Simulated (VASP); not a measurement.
# NaH (P6_3/mmc) in VASP: further runs

NaH is run at these levels: PBE; tasks: single point.

Program: VASP 6.6.1. These are calculated values, not measurements. Logs are shortened: lines on timing, memory, paths and dates and some standing lists are left out, and cuts for length are marked.

## 1. The cell of the first run

Symmetry: P6_3/mmc, No. 194, hexagonal system. The conventional cell has a = 3.973 Å, b = 3.973 Å, c = 4.878 Å, α = 90.00°, β = 90.00°, γ = 120.00°. Within 3.0 Å of Na (site symmetry -6m2) lie 5 H at 2.29 to 2.44 Å. Within 3.0 Å of H (site symmetry -6m2) lie 5 Na at 2.29 to 2.44 Å.

## 2. Single point, PBE

INCAR

```
SYSTEM = NaH
PREC = Accurate
ENCUT = 520
EDIFF = 1E-6
ISMEAR = 0
SIGMA = 0.1
LREAL = .False.
LASPH = .True.
NELM = 100
ALGO = Normal
ISIF = 2
LWAVE = .False.
LCHARG = .False.
GGA = PE
NBANDS = 16
```

KPOINTS

```
Automatic mesh
0
Gamma
  6 6 4
  0 0 0
```

POSCAR

```
NaH
1.0
    3.9728265287      0.0000000000      0.0000000000
   -1.9864132644      3.4405686987      0.0000000000
    0.0000000000      0.0000000000      4.8778371139
Na H
2 2
Direct
    0.3333333333      0.6666666667      0.2500000000
    0.6666666667      0.3333333333      0.7500000000
    0.3333333333      0.6666666667      0.7500000000
    0.6666666667      0.3333333333      0.2500000000
```

Potentials or basis: VASP PAW PBE potentials, release 64 (Na_pv, H).

Launch:

```sh
cat potpaw_PBE.64/Na_pv/POTCAR potpaw_PBE.64/H/POTCAR > POTCAR
mpirun -np 1 vasp_std > vasp.out
```

OUTCAR:

```text
SYSTEM = NaH
   PREC = Accurate
   ENCUT = 520
   EDIFF = 1E-6
   ISMEAR = 0
   LREAL = .False.
   LASPH = .True.
   NELM = 100
   ISIF = 2
   GGA = PE

 ion  position               nearest neighbor table
   1  0.333  0.667  0.250-
   2  0.667  0.333  0.750-
   3  0.333  0.667  0.750-
   4  0.667  0.333  0.250-

  LATTYP: Found a hexagonal cell.
 ALAT       =     3.9728265287
 C/A-ratio  =     1.2278001767

  Lattice vectors:

 A1 = (   3.9728265287,   0.0000000000,   0.0000000000)
 A2 = (  -1.9864132644,   3.4405686987,   0.0000000000)
 A3 = (   0.0000000000,   0.0000000000,   4.8778371139)

Analysis of symmetry for initial positions (statically):
=====================================================================
 Subroutine PRICEL returns:
 Original cell was already a primitive cell.

 Routine SETGRP: Setting up the symmetry group for a
 hexagonal supercell.

 Subroutine GETGRP returns: Found 24 space group operations
 (whereof 12 operations were pure point group operations)
 out of a pool of 24 trial point group operations.

The static configuration has the point symmetry D_3d.
 The point group associated with its full space group is D_6h.

Analysis of symmetry for dynamics (positions and initial velocities):
=====================================================================
 Subroutine PRICEL returns:
 Original cell was already a primitive cell.

 Routine SETGRP: Setting up the symmetry group for a
 hexagonal supercell.

 Subroutine GETGRP returns: Found 24 space group operations
 (whereof 12 operations were pure point group operations)
 out of a pool of 24 trial point group operations.

The dynamic configuration has the point symmetry D_3d.
 The point group associated with its full space group is D_6h.

 Subroutine INISYM returns: Found 24 space group operations
 (whereof 12 operations are pure point group operations),
 and found     1 'primitive' translations

----------------------------------------------------------------------------------------

                                     Primitive cell

  volume of cell :      66.6741

  direct lattice vectors                    reciprocal lattice vectors
     3.972826529  0.000000000  0.000000000     0.251709958  0.145324812  0.000000000
    -1.986413264  3.440568699  0.000000000     0.000000000  0.290649624  0.000000000
     0.000000000  0.000000000  4.877837114     0.000000000  0.000000000  0.205008896

  length of vectors
     3.972826529  3.972826529  4.877837114     0.290649624  0.290649624  0.205008896

  position of ions in fractional coordinates (direct lattice)
     0.333333333  0.666666667  0.250000000
     0.666666667  0.333333333  0.750000000
     0.333333333  0.666666667  0.750000000
     0.666666667  0.333333333  0.250000000

  ion indices of the primitive-cell ions
   primitive index   ion index
                 1           1
                 2           2
                 3           3
                 4           4

----------------------------------------------------------------------------------------

 KPOINTS: Automatic mesh

Automatic generation of k-mesh.
 Grid dimensions read from file:
 generate k-points for:    6    6    4

 Generating k-lattice:

  Cartesian coordinates                     Fractional coordinates (reciprocal lattice)
     0.041951660  0.024220802  0.000000000     0.166666667 -0.000000000  0.000000000
     0.000000000  0.048441604  0.000000000     0.000000000  0.166666667  0.000000000
     0.000000000  0.000000000  0.051252224     0.000000000  0.000000000  0.250000000

  Length of vectors
     0.048441604  0.048441604  0.051252224

  Shift w.r.t. Gamma in fractional coordinates (k-lattice)
     0.000000000  0.000000000  0.000000000

 Subroutine IBZKPT returns following result:
 ===========================================

 Found     21 irreducible k-points:

 Following reciprocal coordinates:
            Coordinates               Weight
  0.000000  0.000000  0.000000      1.000000
  0.166667 -0.000000  0.000000      6.000000
  0.333333 -0.000000  0.000000      6.000000
  0.500000 -0.000000  0.000000      3.000000
  0.166667  0.166667  0.000000      6.000000
  0.333333  0.166667  0.000000     12.000000
[... 13 lines left out ...]
  0.333333  0.166667  0.500000     12.000000
  0.333333  0.333333  0.500000      2.000000
   k-points           NKPTS =     21   k-points in BZ     NKDIM =     21   number of bands    NBANDS=     16
   number of dos      NEDOS =    301   number of ions     NIONS =      4
   total plane-waves  NPLWV =  32400
   dimension x,y,z NGX =    30 NGY =   30 NGZ =   36
   dimension x,y,z NGXF=    60 NGYF=   60 NGZF=   72
   ions per type =               2   2
   NGX,Y,Z   is equivalent  to a cutoff of  12.55, 12.55, 12.27 a.u.
   NGXF,Y,Z  is equivalent  to a cutoff of  25.11, 25.11, 24.54 a.u.
 SYSTEM =  NaH
   PREC   = accura    normal or accurate (medium, high low for compatibility)
   ISTART =      0    job   : 0-new  1-cont  2-samecut
   ICHARG =      2    charge: 1-file 2-atom 10-const
   ISPIN  =      1    spin polarized calculation?
   LNONCOLLINEAR =      F non collinear calculations
   LSORBIT =      F    spin-orbit coupling
   LASPH  =      T    aspherical Exc in radial PAW
   ENCUT  =  520.0 eV  38.22 Ry    6.18 a.u.   7.39  7.39  9.07*2*pi/ulx,y,z
   NELM   =    100;   NELMIN=  2; NELMDL= -5     # of ELM steps
   EDIFF  = 0.1E-05   stopping-criterion for ELM
   LREAL  =      F    real-space projection
   EDIFFG = 0.1E-04   stopping-criterion for IOM
   NSW    =      0    number of steps for IOM
   IBRION =     -1    ionic relax: 0-MD 1-quasi-New 2-CG
   NFREE  =      0    steps in history (QN), initial steepest desc. (CG)
   ISIF   =      2    stress and relaxation
   ISYM   =      2    0-nonsym 1-usesym 2-fastsym
   POTIM  = 0.5000    time-step for ionic-motion
   TEBEG  =    0.0;   TEEND  =   0.0 temperature during run
   PSTRESS=    0.0 pullay stress
   NELECT =      16.0000    total number of electrons
   NUPDOWN=      -1.0000    fix difference up-down
   EMIN   =  10.00;   EMAX   =-10.00  energy-range for DOS
   EFERMI =   0.00;   METHOD = LEGACY
   ISMEAR =     0;   SIGMA  =   0.10  broadening in eV -4-tet -1-fermi 0-gaus
   EFERMI_NEDOS =   21; number of points for ismear=-14 and -15
   IALGO  =     38    algorithm
   IMIX   =      4    mixing-type and parameters
     AMIX     =   0.40;   BMIX     =  1.00
     AMIX_MAG =   1.60;   BMIX_MAG =  1.00
  volume/ion in A,a.u.               =      16.67       112.48
  Fermi-wavevector in a.u.,A,eV,Ry     =   1.017331  1.922478 14.081529  1.034963
  Thomas-Fermi vector in A             =   2.150726
   LORBIT       =      0    0 simple, 1 ext, 2 COOP (PROOUT), +10 PAW based schemes
   GGA     = PE    functional components
   LHFCALC =     F    Hartree Fock is set to
   AEXX    =    0.0000 exact exchange contribution
   IVDW    =     0    specifies the selected vdW correction
   LEPSILON=     F    determine dielectric tensor
   LRPA    =     F    only Hartree local field effects (RPA)
 non-spin polarized calculation
 Gauss-broadening in eV      SIGMA  =   0.10
  energy-cutoff  :      520.00
  volume of cell :       66.67
 maximum number of plane-waves:      1816
 NGX is ok and might be reduce to    30

 number of electron      16.0000010 magnetization

 Free energy of the ion-electron system (eV)
  ---------------------------------------------------
  ext. energy  EPLUGINS =         0.00000000
  ---------------------------------------------------
  free energy    TOTEN  =       -10.07479972 eV

  energy without entropy =      -10.07479972  energy(sigma->0) =      -10.07479972

 E-fermi :  -0.9636     XC(G=0):  -7.0419

 val. band max:       -1.4906903804   @ k =   0.1667  -0.0000   0.0000
 cond. band min:       1.8550807888   @ k =   0.3333   0.3333   0.0000
 fundamental gap:      3.3457711692
 Fermi energy:        -0.9636153764

 k-point     1 :       0.0000    0.0000    0.0000
  band No.  band energies     occupation
      1     -23.8103      2.00000
      2     -23.7725      2.00000
      3     -23.7725      2.00000
      4     -23.7465      2.00000
      5     -23.7465      2.00000
      6     -23.7295      2.00000
[... 8 lines left out ...]
     15       9.1193      0.00000
     16      13.8626      0.00000

 k-point     2 :       0.1667   -0.0000    0.0000
  band No.  band energies     occupation
      1     -23.8050      2.00000
      2     -23.7761      2.00000
      3     -23.7751      2.00000
      4     -23.7517      2.00000
      5     -23.7458      2.00000
      6     -23.7338      2.00000
[... 8 lines left out ...]
     15      11.1540      0.00000
     16      11.7323      0.00000

 k-point     3 :       0.3333   -0.0000    0.0000
  band No.  band energies     occupation
      1     -23.7918      2.00000
      2     -23.7836      2.00000
      3     -23.7798      2.00000
      4     -23.7618      2.00000
      5     -23.7453      2.00000
      6     -23.7450      2.00000
[... 8 lines left out ...]
     15      10.5704      0.00000
     16      11.8130      0.00000

 k-point     4 :       0.5000   -0.0000    0.0000
  band No.  band energies     occupation
      1     -23.7875      2.00000
      2     -23.7820      2.00000
      3     -23.7814      2.00000
      4     -23.7667      2.00000
      5     -23.7547      2.00000
      6     -23.7448      2.00000
[... 8 lines left out ...]
     15      10.2402      0.00000
     16      11.4764      0.00000
[... 267 lines left out ...]
 k-point    19 :       0.1667    0.1667    0.5000
  band No.  band energies     occupation
      1     -23.7962      2.00000
      2     -23.7962      2.00000
      3     -23.7631      2.00000
      4     -23.7631      2.00000
      5     -23.7436      2.00000
      6     -23.7436      2.00000
[... 8 lines left out ...]
     15      11.3290      0.00000
     16      11.3290      0.00000

 k-point    20 :       0.3333    0.1667    0.5000
  band No.  band energies     occupation
      1     -23.8050      2.00000
      2     -23.8050      2.00000
      3     -23.7664      2.00000
      4     -23.7664      2.00000
      5     -23.7387      2.00000
      6     -23.7387      2.00000
[... 8 lines left out ...]
     15      12.4362      0.00000
     16      12.4362      0.00000

 k-point    21 :       0.3333    0.3333    0.5000
  band No.  band energies     occupation
      1     -23.8062      2.00000
      2     -23.8062      2.00000
      3     -23.7700      2.00000
      4     -23.7700      2.00000
      5     -23.7364      2.00000
      6     -23.7364      2.00000
[... 8 lines left out ...]
     15      12.9431      0.00000
     16      12.9431      0.00000

------------------------ aborting loop because EDIFF is reached ----------------------------------------

  FORCE on cell =-STRESS in cart. coord.  units (eV):
  Direction    XX          YY          ZZ          XY          YZ          ZX
  --------------------------------------------------------------------------------------
  -------------------------------------------------------------------------------------
  Total       -0.0180410     -0.0180410     -0.0299779      0.0000000      0.0000000      0.0000000
  in kB       -0.4335256     -0.4335256     -0.7203673      0.0000000      0.0000000      0.0000000
  external PRESSURE =      -0.5291395 kB  Pullay stress =       0.0000000 kB

 VOLUME and BASIS-vectors are now :
 -----------------------------------------------------------------------------
  energy-cutoff  :      520.00
  volume of cell :       66.67
      direct lattice vectors                 reciprocal lattice vectors
     3.972826529  0.000000000  0.000000000     0.251709958  0.145324812  0.000000000
    -1.986413264  3.440568699  0.000000000     0.000000000  0.290649624  0.000000000
     0.000000000  0.000000000  4.877837114     0.000000000  0.000000000  0.205008896

 POSITION                                       TOTAL-FORCE (eV/Angst)
 -----------------------------------------------------------------------------------
     -0.00000      2.29371      1.21946        -0.000000      0.000000      0.000000
      1.98641      1.14686      3.65838         0.000000     -0.000000      0.000000
     -0.00000      2.29371      3.65838         0.000000     -0.000000      0.000000
      1.98641      1.14686      1.21946         0.000000      0.000000      0.000000
 -----------------------------------------------------------------------------------
    total drift:                                0.000000     -0.000000      0.000000

  FREE ENERGIE OF THE ION-ELECTRON SYSTEM (eV)
  ---------------------------------------------------
  free  energy   TOTEN  =       -10.0747997215 eV

  energy  without entropy=      -10.0747997215  energy(sigma->0) =      -10.07479972
```

It took 7.8 s on 1 thread of Intel Xeon 6975P-C (Granite Rapids), shared host; peak memory 0.17 GiB.

What came out:

| Item | Value |
| --- | --- |
| Free energy | -10.0748 eV |
| Pressure | -0.1 GPa |
| Band gap on the k mesh | 3.35 eV (least direct gap 4.23 eV) |

A k mesh can miss the band edges.

## 3. Single point, PBE

INCAR

```
SYSTEM = NaH
PREC     = Accurate       ! precision mode
ENCUT    = 520            ! plane-wave cutoff, eV
EDIFF    = 1E-7           ! SCF threshold, eV
ISMEAR   = 0              ! smearing method
SIGMA    = 0.02           ! smearing width, eV
LREAL    = .FALSE.        ! projectors in reciprocal space
LASPH    = .TRUE.         ! aspherical terms in the spheres
NELM     = 80             ! most SCF steps
ALGO     = Normal         ! electronic algorithm
ISIF     = 2              ! what is computed and relaxed
LWAVE    = .FALSE.        ! write WAVECAR
LCHARG   = .FALSE.        ! write CHGCAR
GGA      = PE             ! functional
NBANDS   = 16             ! bands
```

KPOINTS

```
regular mesh
0
G
  6 6 6
  0 0 0
```

POSCAR is that of step 2.

Potentials or basis: VASP PAW PBE potentials, release 64 (Na_pv, H).

Launch:

```sh
cat potpaw_PBE.64/Na_pv/POTCAR potpaw_PBE.64/H/POTCAR > POTCAR
mpirun -np 1 vasp_std > vasp.out
```

Run time: 11 s. Hardware: 1 thread of Intel Xeon 6975P-C (Granite Rapids), shared host; peak memory 0.18 GiB.

The run converged. Its results:

| Quantity | Value |
| --- | --- |
| Free energy | -10.0748 eV |
| Pressure | -0.1 GPa |
| Band gap on the k mesh | 3.35 eV (least direct gap 4.23 eV) |

Levels at points of the mesh, in eV from the valence-band top:
```csv
k point,band 4,band 5,band 6,band 7,band 8,band 9,band 10,band 11,band 12,band 13
"(0.00, 0.00, 0.00)",-22.26,-22.26,-22.24,-3.28,-0.02,4.84,7.90,10.24,10.24,10.53
"(0.50, 0.00, 0.00)",-22.28,-22.26,-22.25,-1.47,-0.59,3.87,7.45,7.50,7.80,7.85
"(0.00, 0.00, 0.50)",-22.27,-22.27,-22.27,-1.99,-1.99,6.86,6.86,11.01,11.01,11.01
"(0.50, 0.00, 0.50)",-22.27,-22.25,-22.25,-0.80,-0.80,3.94,3.94,8.43,8.43,9.14
```

A k mesh can miss the band edges.
